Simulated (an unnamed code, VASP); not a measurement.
One calculation of ZrO2, two programs

```
CELL_PARAMETERS angstrom
0.00000 2.53211 2.53211
2.53211 0.00000 2.53211
2.53211 2.53211 0.00000
ATOMIC_POSITIONS crystal
Zr 0.99305 0.00695 0.00695
O 0.24992 0.21027 0.25008
O 0.78973 0.75008 0.71027
```

Change from the starting cell: mode 4 frozen in at -0.100 Å and mode 9 at -0.101 Å (largest displacements).

Alike in both runs: task single point; functional PBEsol; k mesh 8 × 8 × 8; occupations gaussian, width 0.05 eV; no spin polarisation.

|  | VASP | unnamed code |
| --- | --- | --- |
| version | VASP 6.6.1 | unnamed code |
| potentials or method | VASP PAW PBE potentials, release 64 (Zr_sv, O), cutoff 600 eV | scalar-relativistic, plane waves, PAW |
| valence electrons in the cell | 24 | 24 |

VASP gave:

| Quantity | Value |
| --- | --- |
| gap on the k mesh at the Fermi level (eV) | 3.16 |
| least direct gap on the mesh (eV) | 3.51 |
| pressure (GPa) | 4.6 |
| traceless stress, the component that is largest in VASP (GPa) | 7.75 |
| rms of the force components (eV/Å) | 1.057 |

Q: Estimate the unnamed code's values.

A: gap on the k mesh at the Fermi level (eV): 3.17; least direct gap on the mesh (eV): 3.52; pressure (GPa): 4.3; traceless stress, the component that is largest in VASP (GPa): 7.53; rms of the force components (eV/Å): 1.044.

VASP's potentials were made for PBE, not for PBEsol, and the unnamed code warns of the same on its side. Atom by atom the forces differ by 0.018 eV/Å (rms over components).

Time and hardware:

|  | VASP | unnamed code |
| --- | --- | --- |
| wall time | not given | 16 s |
| run on | 1 core | 1 thread |
| processor | Intel Xeon 6975P-C (Granite Rapids) | Arm Neoverse N1 |
| launch command | `mpirun -np 1 vasp_std > vasp.out` | `dft run input.yaml --threads 1 --pin off --max-ram 2048MiB --backend cpu --events-out ev --progress --plain --runs-dir out` |

Each run was timed once on a host shared with other jobs, which can slow it. A run may also have computed things that aren't shown. The unnamed code was a development build. These times show the scale of the cost.
